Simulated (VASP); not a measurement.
CoO, 2 atoms in the cell. It takes space group R3m (No. 160, trigonal). Conventional cell: a = 3.204 Å, b = 3.204 Å, c = 7.699 Å, α = 90.00°, β = 90.00°, γ = 120.00°. Within 2.5 Å of Co (site symmetry 3m) lie 4 O at 1.91 to 1.96 Å. O (site symmetry 3m) has 4 Co at 1.91 to 1.96 Å within 2.5 Å. 

```yaml
Program: VASP 6.6.1
Task: single point
Functional: PBEsol
Potentials_or_basis: VASP PAW PBE potentials, release 64 (Co, O)
Cutoff: 520 eV
k_mesh: 10 × 10 × 10
Occupations: fermi-dirac, width 0.05 eV
Spin: collinear spin, ferromagnetic start
Starting_moments: "[2.0, 0.0] μB"
Hubbard_terms: Co d U = 4.0 eV
Dipole_correction: no
k_mesh_for_the_DOS: 15 × 15 × 15
Occupations_for_the_DOS: tetrahedron
Further_INCAR_settings: ALGO = Normal; EDIFF = 1e-07
```

Potentials or basis: VASP PAW PBE potentials, release 64 (Co, O).

Launch:

```bash
$ cat potpaw_PBE.64/Co/POTCAR potpaw_PBE.64/O/POTCAR > POTCAR
$ cp INCAR.step1 INCAR
$ cp KPOINTS.step1 KPOINTS
$ mpirun -np 1 vasp_std > vasp.out
$ cp INCAR.step2 INCAR
$ cp KPOINTS.step2 KPOINTS
$ mpirun -np 1 vasp_std > vasp.out
```

Hardware: 1 thread of AMD EPYC 9R45 96-Core Processor (Zen 5) (shared host).

Task: How long does it take, and how much memory?

Result: Wall time 97 s on 1 thread of AMD EPYC 9R45 96-Core Processor (Zen 5), with other jobs on the host, peak memory 0.24 GiB. Counts: k points 344.
